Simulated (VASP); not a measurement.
Ti3W2: single point with PBE

Crystal: Ti3W2.

```
Ti W
1.0
     1.58567    0.91549    7.68814
    -1.58567    0.91549    7.68814
     0.00000   -1.83097    7.68814
Ti W
3 2
Direct
  0.77942 0.77942 0.77942
  0.22058 0.22058 0.22058
  0.00000 0.00000 0.00000
  0.61192 0.61192 0.61192
  0.38808 0.38808 0.38808
```

The cell was generated, and may not be a known phase.

| Item | Value |
| --- | --- |
| Program | VASP 6.6.1 |
| Task | single point |
| Functional | PBE |
| Potentials or basis | VASP PAW PBE potentials, release 64 (Ti_sv, W_sv) |
| Cutoff | 520 eV |
| k mesh | 6 × 6 × 6 |
| Occupations | gaussian, width 0.1 eV |
| Spin | no spin polarisation |
| Dipole correction | no |
| Further INCAR settings | ALGO = Normal; EDIFF = 1e-06; NBANDS = 40 |

```yaml
Pressure: 105.9 GPa
Largest_force: 8.237 eV/Å
Band_gap_on_the_k_mesh: zero (bands 32 and 33 overlap by 1.87 eV)
```

Forces in eV/Å, atoms in the order of the input:
```
Ti   0.000  0.000  8.237
Ti   0.000  0.000 -8.237
Ti   0.000  0.000  0.000
W    0.000  0.000 -2.053
W    0.000  0.000  2.053
```

Stress tensor (GPa, compression positive):
```
101.57   0.00   0.00
  0.00 101.57   0.00
  0.00   0.00 114.42
```

Levels at points of the mesh, in eV from the Fermi level:
| k point | band 28 | band 29 | band 30 | band 31 | band 32 | band 33 | band 34 | band 35 | band 36 | band 37 |
| --- | --- | --- | --- | --- | --- | --- | --- | --- | --- | --- |
| (0.00, 0.00, 0.00) | -3.72 | -3.59 | -2.33 | -2.33 | -1.33 | -1.33 | 0.15 | 0.88 | 0.88 | 2.24 |
| (0.50, 0.00, 0.00) | -1.09 | -1.08 | -0.80 | 0.28 | 0.46 | 0.65 | 0.80 | 1.15 | 1.74 | 1.95 |
| (0.50, 0.50, 0.00) | -1.36 | -1.33 | -1.15 | 0.06 | 0.23 | 0.84 | 0.87 | 1.03 | 2.00 | 2.16 |
| (0.50, 0.50, 0.50) | -3.95 | -2.56 | -2.35 | -2.35 | -1.41 | -1.41 | 0.38 | 0.76 | 0.76 | 2.64 |

Run time: 5.5 min on 1 thread of Intel(R) Xeon(R) 6975P-C (Granite Rapids) (shared host), peak memory 0.48 GiB.

Caveat: the k points lie up to 0.38 Å⁻¹ apart, too coarse for converged energies and pressures of a metal; spin-orbit coupling is left out, which moves the levels of the heavy elements; forces of over 1 eV/Å act on the atoms, so gaps and moduli don't describe the material at rest.
